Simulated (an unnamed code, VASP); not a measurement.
**MgO2 in VASP and in the unnamed code**

File POSCAR:

```
MgO2
1.0
    1.6448800414      0.9496719347      3.3192799312
   -1.6448800414      0.9496719347      3.3192799312
    0.0000000000     -1.8993438694      3.3192799312
Mg O
1 2
Direct
    0.0000000000      0.0000000000      0.0000000000
    0.4287860000      0.4287860000      0.4287860000
    0.5712140000      0.5712140000      0.5712140000
```

Contents of INCAR.step1:

```
PREC = Accurate ; ENCUT = 920
ISMEAR = 0 ; SIGMA = 0.05
LREAL = F ; LASPH = T
NELM = 120 ; NBANDS = 18
GGA = PE ; ALGO = Normal
EDIFF = 1E-5 ; LWAVE = T
LCHARG = F ; GGA_COMPAT = F
```

File INCAR.step2:

```
PREC = Accurate ; ENCUT = 920
EDIFF = 1E-6 ; ISMEAR = 0
SIGMA = 0.05 ; LREAL = F
LASPH = T ; NELM = 120
ALGO = Normal ; ISIF = 2
LWAVE = F ; LCHARG = T
METAGGA = R2SCAN ; LMIXTAU = T
LELF = T ; LVHAR = T
NBANDS = 18 ; ISTART = 1
GGA_COMPAT = F
```

KPOINTS

```
regular mesh
0
Gamma
  12 12 12
```

Input for the unnamed code:

```yaml
crystal:
  lattice:
    - [1.6448800414, 0.9496719347, 3.3192799312]
    - [-1.6448800414, 0.9496719347, 3.3192799312]
    - [0.0, -1.8993438694, 3.3192799312]
  atoms:
    - { symbol: Mg, position: [0.0, 0.0, 0.0] }
    - { symbol: O, position: [0.428786, 0.428786, 0.428786] }
    - { symbol: O, position: [0.571214, 0.571214, 0.571214] }
basis:
  ecutwfc: 500
kpoints:
  mp_grid: { grid: [12, 12, 12] }
hamiltonian:
  xc: r2scan
scf:
  occupations: { method: gaussian, width: 0.05 }
output:
  forces: true
  stress: true
  eigenvalues: true
```

Change from the starting cell: strain +0.025 along x and y, -0.050 along z, atoms carried along.

Alike in both runs: task single point; functional r2SCAN; k mesh 12 × 12 × 12; occupations gaussian, width 0.05 eV; no spin polarisation.

|  | VASP | unnamed code |
| --- | --- | --- |
| version | VASP 6.6.1 | unnamed code |
| potentials or method | VASP PAW PBE potentials, release 64 (Mg_sv, O) | scalar-relativistic, plane waves, PAW |
| plane-wave cutoff (eV) | 920 | 500 |
| valence electrons in the cell | 22 | 22 |

VASP gave:

* gap on the k mesh at the Fermi level (eV): 3.66
* least direct gap on the mesh (eV): 3.88
* pressure (GPa): 0.8
* traceless stress, the component that is largest in VASP (GPa): 22.44
* rms of the force components (eV/Å): 1.015

**Question.** What did the unnamed code give for the same quantities?

**Answer.** gap on the k mesh at the Fermi level (eV): 3.67; least direct gap on the mesh (eV): 3.89; pressure (GPa): -0.1; traceless stress, the component that is largest in VASP (GPa): 20.90; rms of the force components (eV/Å): 0.883.

VASP's potentials were made for PBE, not for r2SCAN. Atom by atom the forces differ by 0.131 eV/Å (rms over components).

How long it took:

|  | VASP | unnamed code |
| --- | --- | --- |
| wall time | not given | 12 s |
| run on | 1 core | 1 thread |
| processor | Intel Xeon 6975P-C (Granite Rapids) | AMD EPYC (Zen 3) |
| launch command | `mpirun -np 1 vasp_std > vasp.out` | `dft run input.yaml --threads 1 --pin off --max-ram 2560MiB --backend cpu --events-out ev --progress --plain --runs-dir out` |

Each run was timed once on a shared host, so it is rough. A run may also have computed things that aren't shown. The unnamed code was a development build. These times show the scale of the cost.
